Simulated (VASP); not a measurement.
# Mn in VASP: a series of runs

Mn is run at these levels: revPBE; tasks: single point.

All numbers are computed with VASP 6.6.1; they aren't measurements. Logs are shortened: lines on timing, memory, paths and dates and some standing lists are left out, and cuts for length are marked.

### Step 1. The cell of the first run

It takes space group Fm-3m (No. 225, cubic). Conventional cell: a = 3.521 Å, b = 3.521 Å, c = 3.521 Å, α = 90.00°, β = 90.00°, γ = 90.00°. Within 3.3 Å of Mn (site symmetry m-3m) lie 12 Mn at 2.49 Å.

### Step 2. Single point, revPBE

INCAR

```
ALGO = Normal ; EDIFF = 1E-6
ENCUT = 520 ; GGA = RE
ISIF = 2 ; ISMEAR = -1
LASPH = T ; LCHARG = F
LREAL = F ; LWAVE = F
NBANDS = 12 ; NELM = 60
PREC = Accurate ; SIGMA = 0.1
```

KPOINTS

```
k-points
0
Gamma
  25 25 25
```

POSCAR

```
Mn
1.0
    0.0000000000      1.7604696462      1.7604696462
    1.7604696462      0.0000000000      1.7604696462
    1.7604696462      1.7604696462      0.0000000000
Mn
1
Direct
    0.0000000000      0.0000000000      0.0000000000
```

Potentials or basis: VASP PAW PBE potentials, release 64 (Mn_pv).

Command:

```
$ cat potpaw_PBE.64/Mn_pv/POTCAR > POTCAR
$ mpirun -np 1 vasp_std > vasp.out
```

OUTCAR:

```text
EDIFF = 1E-6
   ENCUT = 520
   GGA = RE
   ISIF = 2
   ISMEAR = -1
   LASPH = T
   LREAL = F
   NELM = 60
   PREC = Accurate

 ion  position               nearest neighbor table
   1  0.000  0.000  0.000-

  LATTYP: Found a face centered cubic cell.
 ALAT       =     3.5209392924

  Lattice vectors:

 A1 = (   0.0000000000,   1.7604696462,   1.7604696462)
 A2 = (   1.7604696462,   0.0000000000,   1.7604696462)
 A3 = (   1.7604696462,   1.7604696462,   0.0000000000)

Analysis of symmetry for initial positions (statically):
=====================================================================
 Subroutine PRICEL returns:
 Original cell was already a primitive cell.

 Routine SETGRP: Setting up the symmetry group for a
 face centered cubic supercell.

 Subroutine GETGRP returns: Found 48 space group operations
 (whereof 48 operations were pure point group operations)
 out of a pool of 48 trial point group operations.

The static configuration has the point symmetry O_h .

Analysis of symmetry for dynamics (positions and initial velocities):
=====================================================================
 Subroutine PRICEL returns:
 Original cell was already a primitive cell.

 Routine SETGRP: Setting up the symmetry group for a
 face centered cubic supercell.

 Subroutine GETGRP returns: Found 48 space group operations
 (whereof 48 operations were pure point group operations)
 out of a pool of 48 trial point group operations.

The dynamic configuration has the point symmetry O_h .

 Subroutine INISYM returns: Found 48 space group operations
 (whereof 48 operations are pure point group operations),
 and found     1 'primitive' translations

----------------------------------------------------------------------------------------

                                     Primitive cell

  volume of cell :      10.9123

  direct lattice vectors                    reciprocal lattice vectors
     0.000000000  1.760469646  1.760469646    -0.284015121  0.284015121  0.284015121
     1.760469646  0.000000000  1.760469646     0.284015121 -0.284015121  0.284015121
     1.760469646  1.760469646  0.000000000     0.284015121  0.284015121 -0.284015121

  length of vectors
     2.489680050  2.489680050  2.489680050     0.491928620  0.491928620  0.491928620

  position of ions in fractional coordinates (direct lattice)
     0.000000000  0.000000000  0.000000000

  ion indices of the primitive-cell ions
   primitive index   ion index
                 1           1

----------------------------------------------------------------------------------------

 KPOINTS: k-points

Automatic generation of k-mesh.
 Grid dimensions read from file:
 generate k-points for:   25   25   25

 Generating k-lattice:

  Cartesian coordinates                     Fractional coordinates (reciprocal lattice)
    -0.011360605  0.011360605  0.011360605     0.040000000  0.000000000  0.000000000
     0.011360605 -0.011360605  0.011360605     0.000000000  0.040000000  0.000000000
     0.011360605  0.011360605 -0.011360605     0.000000000  0.000000000  0.040000000

  Length of vectors
     0.019677145  0.019677145  0.019677145

  Shift w.r.t. Gamma in fractional coordinates (k-lattice)
     0.000000000  0.000000000  0.000000000

 Subroutine IBZKPT returns following result:
 ===========================================

 Found    455 irreducible k-points:

 Following reciprocal coordinates:
            Coordinates               Weight
  0.000000  0.000000  0.000000      1.000000
  0.040000  0.000000  0.000000      8.000000
  0.080000  0.000000  0.000000      8.000000
  0.120000  0.000000  0.000000      8.000000
  0.160000  0.000000  0.000000      8.000000
  0.200000  0.000000  0.000000      8.000000
[... 16 lines left out ...]
  0.400000  0.040000  0.000000     24.000000
  0.440000  0.040000  0.000000     24.000000
 [... further k-points ...]
   k-points           NKPTS =    455   k-points in BZ     NKDIM =    455   number of bands    NBANDS=     12
   number of dos      NEDOS =    301   number of ions     NIONS =      1
   total plane-waves  NPLWV =   8000
   dimension x,y,z NGX =    20 NGY =   20 NGZ =   20
   dimension x,y,z NGXF=    40 NGYF=   40 NGZF=   40
   ions per type =               1
   NGX,Y,Z   is equivalent  to a cutoff of  13.35, 13.35, 13.35 a.u.
   NGXF,Y,Z  is equivalent  to a cutoff of  26.71, 26.71, 26.71 a.u.
 SYSTEM =  unknown system
   PREC   = accura    normal or accurate (medium, high low for compatibility)
   ISTART =      0    job   : 0-new  1-cont  2-samecut
   ICHARG =      2    charge: 1-file 2-atom 10-const
   ISPIN  =      1    spin polarized calculation?
   LNONCOLLINEAR =      F non collinear calculations
   LSORBIT =      F    spin-orbit coupling
   LASPH  =      T    aspherical Exc in radial PAW
   ENCUT  =  520.0 eV  38.22 Ry    6.18 a.u.   4.63  4.63  4.63*2*pi/ulx,y,z
   NELM   =     60;   NELMIN=  2; NELMDL= -5     # of ELM steps
   EDIFF  = 0.1E-05   stopping-criterion for ELM
   LREAL  =      F    real-space projection
   EDIFFG = 0.1E-04   stopping-criterion for IOM
   NSW    =      0    number of steps for IOM
   IBRION =     -1    ionic relax: 0-MD 1-quasi-New 2-CG
   NFREE  =      0    steps in history (QN), initial steepest desc. (CG)
   ISIF   =      2    stress and relaxation
   ISYM   =      2    0-nonsym 1-usesym 2-fastsym
   POTIM  = 0.5000    time-step for ionic-motion
   TEBEG  =    0.0;   TEEND  =   0.0 temperature during run
   PSTRESS=    0.0 pullay stress
   NELECT =      13.0000    total number of electrons
   NUPDOWN=      -1.0000    fix difference up-down
   EMIN   =  10.00;   EMAX   =-10.00  energy-range for DOS
   EFERMI =   0.00;   METHOD = LEGACY
   ISMEAR =    -1;   SIGMA  =   0.10  broadening in eV -4-tet -1-fermi 0-gaus
   EFERMI_NEDOS =   21; number of points for ismear=-14 and -15
   IALGO  =     38    algorithm
   IMIX   =      4    mixing-type and parameters
     AMIX     =   0.40;   BMIX     =  1.00
     AMIX_MAG =   1.60;   BMIX_MAG =  1.00
  volume/ion in A,a.u.               =      10.91        73.64
  Fermi-wavevector in a.u.,A,eV,Ry     =   1.735471  3.279565 40.978846  3.011860
  Thomas-Fermi vector in A             =   2.809070
   LORBIT       =      0    0 simple, 1 ext, 2 COOP (PROOUT), +10 PAW based schemes
   GGA     = RE    functional components
   LHFCALC =     F    Hartree Fock is set to
   AEXX    =    0.0000 exact exchange contribution
   IVDW    =     0    specifies the selected vdW correction
   LEPSILON=     F    determine dielectric tensor
   LRPA    =     F    only Hartree local field effects (RPA)
 non-spin polarized calculation
  energy-cutoff  :      520.00
  volume of cell :       10.91
 maximum number of plane-waves:       306
   NGX =  9   NGY =  9   NGZ =  9

 number of electron      12.9999988 magnetization

 Free energy of the ion-electron system (eV)
  ---------------------------------------------------
  ext. energy  EPLUGINS =         0.00000000
  ---------------------------------------------------
  free energy    TOTEN  =        -8.51007234 eV

  energy without entropy =       -8.45928209  energy(sigma->0) =       -8.48467721

 E-fermi :  10.3692     XC(G=0): -13.8396

 val. band max:       10.3686740572   @ k =  -0.4800   0.3600   0.0000
 cond. band min:      10.3717841499   @ k =  -0.4400   0.0400   0.0000
 fundamental gap:      0.0031100927
 Fermi energy:        10.3691548214

 k-point     1 :       0.0000    0.0000    0.0000
  band No.  band energies     occupation
      1     -37.3437      2.00000
      2     -37.3437      2.00000
      3     -37.3437      2.00000
      4       2.1243      2.00000
      5       9.2514      1.99997
      6       9.2515      1.99997
      7       9.2515      1.99997
      8      10.9064      0.00924
      9      10.9064      0.00924
     10      31.6376      0.00000
     11      37.3762      0.00000
     12      37.3762      0.00000

 k-point     2 :       0.0400    0.0000    0.0000
  band No.  band energies     occupation
      1     -37.3554      2.00000
      2     -37.3452      2.00000
      3     -37.3452      2.00000
      4       2.1915      2.00000
      5       9.2226      1.99998
      6       9.2727      1.99997
      7       9.2727      1.99997
      8      10.8950      0.01035
      9      10.8950      0.01035
     10      31.6395      0.00000
     11      36.6395      0.00000
     12      37.3778      0.00000

 k-point     3 :       0.0800    0.0000    0.0000
  band No.  band energies     occupation
      1     -37.3895      2.00000
      2     -37.3496      2.00000
      3     -37.3496      2.00000
      4       2.3907      2.00000
      5       9.1407      1.99999
      6       9.3322      1.99994
      7       9.3322      1.99994
      8      10.8654      0.01389
      9      10.8654      0.01389
     10      31.5870      0.00000
     11      35.1938      0.00000
     12      37.3813      0.00000

 k-point     4 :       0.1200    0.0000    0.0000
  band No.  band energies     occupation
      1     -37.4438      2.00000
      2     -37.3567      2.00000
      3     -37.3567      2.00000
      4       2.7143      2.00000
      5       9.0187      2.00000
      6       9.4163      1.99985
      7       9.4163      1.99985
      8      10.8325      0.01926
      9      10.8325      0.01926
     10      31.2369      0.00000
     11      33.8530      0.00000
     12      37.3829      0.00000

 k-point     5 :       0.1600    0.0000    0.0000
  band No.  band energies     occupation
      1     -37.5145      2.00000
      2     -37.3658      2.00000
      3     -37.3658      2.00000
      4       3.1483      2.00000
      5       8.8782      2.00000
      6       9.4998      1.99966
      7       9.4998      1.99966
      8      10.8222      0.02133
      9      10.8222      0.02133
     10      30.2100      0.00000
     11      33.0965      0.00000
     12      37.3764      0.00000

 k-point     6 :       0.2000    0.0000    0.0000
  band No.  band energies     occupation
      1     -37.5970      2.00000
      2     -37.3766      2.00000
      3     -37.3766      2.00000
      4       3.6695      2.00000
      5       8.7488      2.00000
      6       9.5497      1.99945
      7       9.5497      1.99945
      8      10.8674      0.01362
      9      10.8674      0.01362
     10      28.6866      0.00000
     11      32.7273      0.00000
     12      37.3535      0.00000

 k-point     7 :       0.2400    0.0000    0.0000
  band No.  band energies     occupation
      1     -37.6858      2.00000
      2     -37.3882      2.00000
      3     -37.3882      2.00000
      4       4.2406      2.00000
      5       8.6711      2.00000
      6       9.5437      1.99948
      7       9.5437      1.99948
      8      10.9884      0.00408
      9      10.9884      0.00408
     10      27.0233      0.00000
     11      32.3873      0.00000
     12      37.3034      0.00000

 k-point     8 :       0.2800    0.0000    0.0000
  band No.  band energies     occupation
      1     -37.7754      2.00000
      2     -37.4000      2.00000
      3     -37.4000      2.00000
      4       4.8034      2.00000
      5       8.7005      2.00000
      6       9.4873      1.99970
      7       9.4873      1.99970
      8      11.1748      0.00063
      9      11.1748      0.00063
     10      25.3580      0.00000
     11      31.9907      0.00000
     12      37.2126      0.00000
[... 166 lines left out ...]
 k-point    20 :       0.2800    0.0400    0.0000
  band No.  band energies     occupation
      1     -37.7462      2.00000
      2     -37.4062      2.00000
      3     -37.3947      2.00000
      4       4.6712      2.00000
      5       8.6257      2.00000
      6       9.4932      1.99969
      7       9.5468      1.99946
      8      10.9970      0.00375
      9      11.2577      0.00028
     10      25.9438      0.00000
     11      32.0281      0.00000
     12      35.9489      0.00000

 k-point    21 :       0.3200    0.0400    0.0000
  band No.  band energies     occupation
      1     -37.8321      2.00000
      2     -37.4173      2.00000
      3     -37.4070      2.00000
      4       5.1848      2.00000
      5       8.7505      2.00000
      6       9.3994      1.99988
      7       9.4741      1.99974
      8      11.2474      0.00031
      9      11.4602      0.00004
     10      24.3086      0.00000
     11      31.6204      0.00000
     12      35.7930      0.00000

 k-point    22 :       0.3600    0.0400    0.0000
  band No.  band energies     occupation
      1     -37.9096      2.00000
      2     -37.4268      2.00000
      3     -37.4187      2.00000
      4       5.5669      2.00000
      5       9.0601      2.00000
      6       9.3060      1.99995
      7       9.3872      1.99989
      8      11.5241      0.00002
      9      11.6665      0.00000
     10      22.7641      0.00000
     11      31.2196      0.00000
     12      35.6626      0.00000

 k-point    23 :       0.4000    0.0400    0.0000
  band No.  band energies     occupation
      1     -37.9743      2.00000
      2     -37.4341      2.00000
      3     -37.4290      2.00000
      4       5.7936      2.00000
      5       9.1957      1.99998
      6       9.3036      1.99995
      7       9.5629      1.99937
      8      11.8030      0.00000
      9      11.8472      0.00000
     10      21.3704      0.00000
     11      30.8703      0.00000
     12      35.5835      0.00000

 k-point    24 :       0.4400    0.0400    0.0000
  band No.  band energies     occupation
      1     -38.0221      2.00000
      2     -37.4389      2.00000
      3     -37.4374      2.00000
      4       5.9025      2.00000
      5       9.1336      1.99999
      6       9.2358      1.99998
      7      10.0795      1.89533
      8      11.9782      0.00000
      9      12.0640      0.00000
     10      20.2206      0.00000
     11      30.6051      0.00000
     12      35.5887      0.00000

 [... further k-points ...]
[... 5 lines left out ...]
  --------------------------------------------------------------------------------------
  -------------------------------------------------------------------------------------
  Total        0.0039764      0.0039764      0.0039764      0.0000000      0.0000000      0.0000000
  in kB        0.5838331      0.5838331      0.5838331      0.0000000      0.0000000      0.0000000
  external PRESSURE =       0.5838331 kB  Pullay stress =       0.0000000 kB

 VOLUME and BASIS-vectors are now :
 -----------------------------------------------------------------------------
  energy-cutoff  :      520.00
  volume of cell :       10.91
      direct lattice vectors                 reciprocal lattice vectors
     0.000000000  1.760469646  1.760469646    -0.284015121  0.284015121  0.284015121
     1.760469646  0.000000000  1.760469646     0.284015121 -0.284015121  0.284015121
     1.760469646  1.760469646  0.000000000     0.284015121  0.284015121 -0.284015121

 POSITION                                       TOTAL-FORCE (eV/Angst)
 -----------------------------------------------------------------------------------
      0.00000      0.00000      0.00000         0.000000     -0.000000     -0.000000
 -----------------------------------------------------------------------------------
    total drift:                                0.000000      0.000000      0.000000

  FREE ENERGIE OF THE ION-ELECTRON SYSTEM (eV)
  ---------------------------------------------------
  free  energy   TOTEN  =        -8.5100723385 eV

  energy  without entropy=       -8.4592820851  energy(sigma->0) =       -8.48467721
```

Run time: 85 s. Hardware: 1 thread of Intel Xeon Platinum 8175M at 2.50GHz (Skylake/Cascade Lake), shared host; peak memory 0.17 GiB.

What came out:

* Free energy: -8.5101 eV
* Pressure: 0.1 GPa

Caveat: the PAW data sets were made with another functional, which shifts forces and pressure a little; the run has no spin polarisation. Spin polarisation is off, so any magnetic state and its effect on volume and gap are missing.

(Part 1 of 2 ends here.)
